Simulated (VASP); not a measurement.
# BaAgF3 (I4mm) in VASP: single point with PBE

Aim: the single point of BaAgF3 with PBE.

Everything below comes from runs of VASP 6.6.1. Logs are shortened: lines on timing, memory, paths and dates and some standing lists are left out, and cuts for length are marked.

### 1 The cell of the first run

Symmetry: I4mm, No. 107, tetragonal system. The conventional cell has a = 3.968 Å, b = 3.968 Å, c = 12.803 Å, α = 90.00°, β = 90.00°, γ = 90.00°. Within 3.4 Å of Ba (site symmetry 4mm) lie 8 F at 2.55 to 2.98 Å and 1 Ag at 3.12 Å. Within 3.0 Å of Ag (site symmetry 4mm) lie 5 F at 2.26 to 2.50 Å. Within 3.0 Å of F (site symmetry 4mm) lie 1 Ag at 2.26 Å and 4 Ba at 2.98 Å. Within 3.3 Å of F (site symmetry 2mm) lie 2 Ag at 2.50 Å and 2 Ba at 2.55 Å and 6 F at 2.81 to 3.29 Å.

The cell was generated, and may not be a known phase.

### 2 Single point, PBE

INCAR

```
SYSTEM = BaAgF3
ALGO = Normal ; EDIFF = 1E-6
ENCUT = 600 ; GGA = PE
GGA_COMPAT = .False. ; ISIF = 2
ISMEAR = 0 ; LASPH = .True.
LCHARG = .True. ; LELF = .True.
LREAL = .False. ; LVHAR = .True.
LWAVE = .False. ; NBANDS = 29
NELM = 120 ; PREC = Accurate
SIGMA = 0.15
```

KPOINTS

```
k-points
0
Gamma
  4 4 4
  0 0 0
```

POSCAR

```
BaAgF3
1.0
   -1.9842178843      1.9842178843      6.4016532664
    1.9842178843     -1.9842178843      6.4016532664
    1.9842178843      1.9842178843     -6.4016532664
Ba Ag F
1 1 3
Direct
    0.8758457981      0.8758457981      0.0000000000
    0.6319452492      0.6319452492      0.0000000000
    0.4551662022      0.4551662022      0.0000000000
    0.2506663602      0.7506663602      0.5000000000
    0.7506663602      0.2506663602      0.5000000000
```

Potentials or basis: VASP PAW PBE potentials, release 64 (Ba_sv, Ag, F).

Run with:

```
> cat potpaw_PBE.64/Ba_sv/POTCAR potpaw_PBE.64/Ag/POTCAR potpaw_PBE.64/F/POTCAR > POTCAR
> mpirun -np 1 vasp_std > vasp.out
```

OUTCAR:

```text
SYSTEM = BaAgF3
   EDIFF = 1E-6
   ENCUT = 600
   GGA = PE
   ISIF = 2
   ISMEAR = 0
   LASPH = .True.
   LREAL = .False.
   NELM = 120
   PREC = Accurate

 ion  position               nearest neighbor table
   1  0.876  0.876  0.000-   5 2.55   4 2.55   4 2.55   5 2.55   3 2.98   3 2.98   3 2.98   3 2.98
                             2 3.12
   2  0.632  0.632  0.000-   3 2.26   5 2.50   4 2.50   4 2.50   5 2.50   1 3.12
   3  0.455  0.455  0.000-   2 2.26   1 2.98   1 2.98   1 2.98   1 2.98
   4  0.251  0.751  0.500-   2 2.50   2 2.50   1 2.55   1 2.55
   5  0.751  0.251  0.500-   2 2.50   2 2.50   1 2.55   1 2.55

  LATTYP: Found a body centered tetragonal cell.
 ALAT       =     3.9684357686
 C/A-ratio  =     3.2262854382

  Lattice vectors:

 A1 = (  -1.9842178843,   1.9842178843,   6.4016532664)
 A2 = (   1.9842178843,  -1.9842178843,   6.4016532664)
 A3 = (   1.9842178843,   1.9842178843,  -6.4016532664)

Analysis of symmetry for initial positions (statically):
=====================================================================
 Subroutine PRICEL returns:
 Original cell was already a primitive cell.

 Routine SETGRP: Setting up the symmetry group for a
 body centered tetragonal supercell.

 Subroutine GETGRP returns: Found  8 space group operations
 (whereof  8 operations were pure point group operations)
 out of a pool of 16 trial point group operations.

The static configuration has the point symmetry C_4v.

Analysis of symmetry for dynamics (positions and initial velocities):
=====================================================================
 Subroutine PRICEL returns:
 Original cell was already a primitive cell.

 Routine SETGRP: Setting up the symmetry group for a
 body centered tetragonal supercell.

 Subroutine GETGRP returns: Found  8 space group operations
 (whereof  8 operations were pure point group operations)
 out of a pool of 16 trial point group operations.

The dynamic configuration has the point symmetry C_4v.

 Subroutine INISYM returns: Found  8 space group operations
 (whereof  8 operations are pure point group operations),
 and found     1 'primitive' translations

----------------------------------------------------------------------------------------

                                     Primitive cell

  volume of cell :     100.8163

  direct lattice vectors                    reciprocal lattice vectors
    -1.984217884  1.984217884  6.401653266     0.000000000  0.251988455  0.078104824
     1.984217884 -1.984217884  6.401653266     0.251988455  0.000000000  0.078104824
     1.984217884  1.984217884 -6.401653266     0.251988455  0.251988455  0.000000000

  length of vectors
     6.989664210  6.989664210  6.989664210     0.263815362  0.263815362  0.356365491

  position of ions in fractional coordinates (direct lattice)
     0.875845798  0.875845798  0.000000000
     0.631945249  0.631945249  0.000000000
     0.455166202  0.455166202  0.000000000
     0.250666360  0.750666360  0.500000000
     0.750666360  0.250666360  0.500000000

  ion indices of the primitive-cell ions
   primitive index   ion index
                 1           1
                 2           2
                 3           3
                 4           4
                 5           5

----------------------------------------------------------------------------------------

 KPOINTS: k-points

Automatic generation of k-mesh.
 Grid dimensions read from file:
 generate k-points for:    4    4    4

 Generating k-lattice:

  Cartesian coordinates                     Fractional coordinates (reciprocal lattice)
     0.000000000  0.062997114  0.019526206     0.250000000  0.000000000  0.000000000
     0.062997114  0.000000000  0.019526206     0.000000000  0.250000000  0.000000000
     0.062997114  0.062997114  0.000000000     0.000000000  0.000000000  0.250000000

  Length of vectors
     0.065953840  0.065953840  0.089091373

  Shift w.r.t. Gamma in fractional coordinates (k-lattice)
     0.000000000  0.000000000  0.000000000

 Subroutine IBZKPT returns following result:
 ===========================================

 Found     13 irreducible k-points:

 Following reciprocal coordinates:
            Coordinates               Weight
  0.000000  0.000000  0.000000      1.000000
  0.250000  0.000000  0.000000      8.000000
  0.500000  0.000000  0.000000      4.000000
  0.250000  0.250000  0.000000      8.000000
  0.500000  0.250000  0.000000     16.000000
 -0.250000  0.250000  0.000000      4.000000
  0.500000  0.500000  0.000000      2.000000
  0.250000  0.250000  0.250000      2.000000
 -0.250000  0.250000  0.250000      4.000000
  0.500000  0.500000  0.250000      4.000000
 -0.250000  0.500000  0.250000      8.000000
 -0.250000 -0.250000  0.250000      2.000000
  0.500000  0.500000  0.500000      1.000000
   k-points           NKPTS =     13   k-points in BZ     NKDIM =     13   number of bands    NBANDS=     29
   number of dos      NEDOS =    301   number of ions     NIONS =      5
   total plane-waves  NPLWV = 175616
   dimension x,y,z NGX =    56 NGY =   56 NGZ =   56
   dimension x,y,z NGXF=   112 NGYF=  112 NGZF=  112
   ions per type =               1   1   3
   NGX,Y,Z   is equivalent  to a cutoff of  13.32, 13.32, 13.32 a.u.
   NGXF,Y,Z  is equivalent  to a cutoff of  26.64, 26.64, 26.64 a.u.
 SYSTEM =  BaAgF3
   PREC   = accura    normal or accurate (medium, high low for compatibility)
   ISTART =      0    job   : 0-new  1-cont  2-samecut
   ICHARG =      2    charge: 1-file 2-atom 10-const
   ISPIN  =      1    spin polarized calculation?
   LNONCOLLINEAR =      F non collinear calculations
   LSORBIT =      F    spin-orbit coupling
   LASPH  =      T    aspherical Exc in radial PAW
   ENCUT  =  600.0 eV  44.10 Ry    6.64 a.u.  13.96 13.96 13.96*2*pi/ulx,y,z
   NELM   =    120;   NELMIN=  2; NELMDL= -5     # of ELM steps
   EDIFF  = 0.1E-05   stopping-criterion for ELM
   LREAL  =      F    real-space projection
   EDIFFG = 0.1E-04   stopping-criterion for IOM
   NSW    =      0    number of steps for IOM
   IBRION =     -1    ionic relax: 0-MD 1-quasi-New 2-CG
   NFREE  =      0    steps in history (QN), initial steepest desc. (CG)
   ISIF   =      2    stress and relaxation
   ISYM   =      2    0-nonsym 1-usesym 2-fastsym
   POTIM  = 0.5000    time-step for ionic-motion
   TEBEG  =    0.0;   TEEND  =   0.0 temperature during run
   PSTRESS=    0.0 pullay stress
   NELECT =      42.0000    total number of electrons
   NUPDOWN=      -1.0000    fix difference up-down
   EMIN   =  10.00;   EMAX   =-10.00  energy-range for DOS
   EFERMI =   0.00;   METHOD = LEGACY
   ISMEAR =     0;   SIGMA  =   0.15  broadening in eV -4-tet -1-fermi 0-gaus
   EFERMI_NEDOS =   21; number of points for ismear=-14 and -15
   IALGO  =     38    algorithm
   IMIX   =      4    mixing-type and parameters
     AMIX     =   0.40;   BMIX     =  1.00
     AMIX_MAG =   1.60;   BMIX_MAG =  1.00
  volume/ion in A,a.u.               =      20.16       136.07
  Fermi-wavevector in a.u.,A,eV,Ry     =   1.222684  2.310538 20.340121  1.494957
  Thomas-Fermi vector in A             =   2.357822
   LORBIT       =      0    0 simple, 1 ext, 2 COOP (PROOUT), +10 PAW based schemes
   GGA     = PE    functional components
   LHFCALC =     F    Hartree Fock is set to
   AEXX    =    0.0000 exact exchange contribution
   IVDW    =     0    specifies the selected vdW correction
   LEPSILON=     F    determine dielectric tensor
   LRPA    =     F    only Hartree local field effects (RPA)
 non-spin polarized calculation
 Gauss-broadening in eV      SIGMA  =   0.15
  energy-cutoff  :      600.00
  volume of cell :      100.82
 maximum number of plane-waves:      3378
   NGX = 27   NGY = 27   NGZ = 27

 number of electron      42.0000002 magnetization

 Free energy of the ion-electron system (eV)
  ---------------------------------------------------
  ext. energy  EPLUGINS =         0.00000000
  ---------------------------------------------------
  free energy    TOTEN  =       -22.32176593 eV

  energy without entropy =      -22.32176593  energy(sigma->0) =      -22.32176593

 E-fermi :   0.4549     XC(G=0):  -8.7118

 val. band max:       -0.3119564663   @ k =   0.0000   0.0000   0.0000
 cond. band min:       2.0886677270   @ k =   0.0000   0.0000   0.0000
 fundamental gap:      2.4006241933
 Fermi energy:         0.4549457450

 k-point     1 :       0.0000    0.0000    0.0000
  band No.  band energies     occupation
      1     -25.3597      2.00000
      2     -21.3139      2.00000
      3     -20.5666      2.00000
      4     -20.1928      2.00000
      5     -10.3039      2.00000
      6     -10.2594      2.00000
[... 21 lines left out ...]
     28       8.9007      0.00000
     29       9.6555      0.00000

 k-point     2 :       0.2500    0.0000    0.0000
  band No.  band energies     occupation
      1     -25.3001      2.00000
      2     -21.3313      2.00000
      3     -20.5414      2.00000
      4     -20.2723      2.00000
      5     -10.4917      2.00000
      6     -10.3287      2.00000
[... 21 lines left out ...]
     28       8.8662      0.00000
     29       9.8324      0.00000

 k-point     3 :       0.5000    0.0000    0.0000
  band No.  band energies     occupation
      1     -25.2382      2.00000
      2     -21.3545      2.00000
      3     -20.4852      2.00000
      4     -20.3801      2.00000
      5     -10.5587      2.00000
      6     -10.5058      2.00000
[... 21 lines left out ...]
     28       8.8946      0.00000
     29      10.4424      0.00000

 k-point     4 :       0.2500    0.2500    0.0000
  band No.  band energies     occupation
      1     -25.2449      2.00000
      2     -21.3352      2.00000
      3     -20.5231      2.00000
      4     -20.3389      2.00000
      5     -10.6117      2.00000
      6     -10.4365      2.00000
[... 245 lines left out ...]
     28       8.8129      0.00000
     29       9.2208      0.00000

 k-point    12 :      -0.2500   -0.2500    0.2500
  band No.  band energies     occupation
      1     -25.3592      2.00000
      2     -21.3162      2.00000
      3     -20.5659      2.00000
      4     -20.1928      2.00000
      5     -10.2996      2.00000
      6     -10.2585      2.00000
[... 21 lines left out ...]
     28       8.7730      0.00000
     29      11.2285      0.00000

 k-point    13 :       0.5000    0.5000    0.5000
  band No.  band energies     occupation
      1     -25.3586      2.00000
      2     -21.3185      2.00000
      3     -20.5652      2.00000
      4     -20.1928      2.00000
      5     -10.2954      2.00000
      6     -10.2577      2.00000
[... 21 lines left out ...]
     28       8.6577      0.00000
     29      11.4278      0.00000

------------------------ aborting loop because EDIFF is reached ----------------------------------------

  FORCE on cell =-STRESS in cart. coord.  units (eV):
  Direction    XX          YY          ZZ          XY          YZ          ZX
  --------------------------------------------------------------------------------------
  -------------------------------------------------------------------------------------
  Total        0.2758209      0.2758209      0.1861077      0.0000000     -0.0000000      0.0000000
  in kB        4.3833573      4.3833573      2.9576321      0.0000000     -0.0000000      0.0000000
  external PRESSURE =       3.9081156 kB  Pullay stress =       0.0000000 kB

 VOLUME and BASIS-vectors are now :
 -----------------------------------------------------------------------------
  energy-cutoff  :      600.00
  volume of cell :      100.82
      direct lattice vectors                 reciprocal lattice vectors
    -1.984217884  1.984217884  6.401653266     0.000000000  0.251988455  0.078104824
     1.984217884 -1.984217884  6.401653266     0.251988455  0.000000000  0.078104824
     1.984217884  1.984217884 -6.401653266     0.251988455  0.251988455  0.000000000

 POSITION                                       TOTAL-FORCE (eV/Angst)
 -----------------------------------------------------------------------------------
      0.00000      0.00000     11.21372        -0.000000     -0.000000      0.223751
      0.00000      0.00000      8.09099         0.000000      0.000000      0.034269
      0.00000      0.00000      5.82763         0.000000      0.000000      0.047027
      1.98422      0.00000      3.20936         0.000000     -0.000000     -0.152523
      0.00000      1.98422      3.20936        -0.000000      0.000000     -0.152523
 -----------------------------------------------------------------------------------
    total drift:                               -0.000001     -0.000001      0.000745

  FREE ENERGIE OF THE ION-ELECTRON SYSTEM (eV)
  ---------------------------------------------------
  free  energy   TOTEN  =       -22.3217659299 eV

  energy  without entropy=      -22.3217659299  energy(sigma->0) =      -22.32176593
```

Wall time 1.9 min (1 thread of Intel Xeon 8481C, shared host); peak memory 0.43 GiB.

What came out:

```yaml
Free_energy: -22.3218 eV
Pressure: 0.4 GPa
Largest_force: 0.224 eV/Å
Band_gap_on_the_k_mesh: 2.40 eV
```

Forces in eV/Å, atoms in the order of the input:
```
Ba   0.000  0.000  0.224
Ag   0.000  0.000  0.034
F    0.000  0.000  0.047
F    0.000  0.000 -0.153
F    0.000  0.000 -0.153
```

Levels at points of the mesh, in eV from the valence-band top:
```tsv
k point	band 17	band 18	band 19	band 20	band 21	band 22	band 23	band 24	band 25	band 26
(0.00, 0.00, 0.00)	-0.76	-0.38	-0.29	0.00	0.00	2.40	5.96	6.19	8.73	8.97
(0.50, 0.00, 0.00)	-0.54	-0.44	-0.38	-0.13	-0.05	4.35	5.34	6.86	7.11	8.47
(0.50, 0.50, 0.00)	-0.46	-0.41	-0.27	-0.24	-0.11	5.83	6.24	6.92	7.05	7.68
(0.50, 0.50, 0.50)	-0.76	-0.67	-0.33	-0.07	-0.07	3.32	5.94	6.07	6.32	8.96
```

Caveat: spin-orbit coupling is left out, which moves the levels of the heavy elements. A k mesh can miss the band edges.
